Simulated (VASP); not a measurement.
A run of VASP 6.6.1:

File INCAR:

```
PREC = Accurate
ENCUT = 500
EDIFF = 1E-6
ISMEAR = 0
SIGMA = 0.05
LREAL = False
LASPH = True
NELM = 200
ALGO = Normal
ISIF = 2
LWAVE = False
LCHARG = True
LNONCOLLINEAR = True
MAGMOM = 0 0 0 0 0 0
LORBIT = 11
LSORBIT = True
GGA_COMPAT = False
LORBMOM = True
GGA = PS
LVHAR = True
NBANDS = 30
```

Contents of KPOINTS:

```
Automatic mesh
0
Gamma
  8 8 8
```

File POSCAR:

```
GaP
1.0
    0.0000000000      2.7192251048      2.7192251048
    2.7192251048      0.0000000000      2.7192251048
    2.7192251048      2.7192251048      0.0000000000
Ga P
1 1
Direct
    0.0000000000      0.0000000000      0.0000000000
    0.7500000000      0.7500000000      0.7500000000
```

Potentials or basis: VASP PAW PBE potentials, release 64 (Ga_d, P).

Run with:

```bash
$ cat potpaw_PBE.64/Ga_d/POTCAR potpaw_PBE.64/P/POTCAR > POTCAR
$ mpirun -np 1 vasp_ncl > vasp.out
```

Hardware: 1 thread of Intel Xeon 8259CL, on a shared host.

Problem. How long does it take, and how much memory?

Solution. Wall time 3.4 min on 1 thread of Intel Xeon 8259CL (shared host), peak memory 0.28 GiB. Counts: scf iterations 13, k points 43.
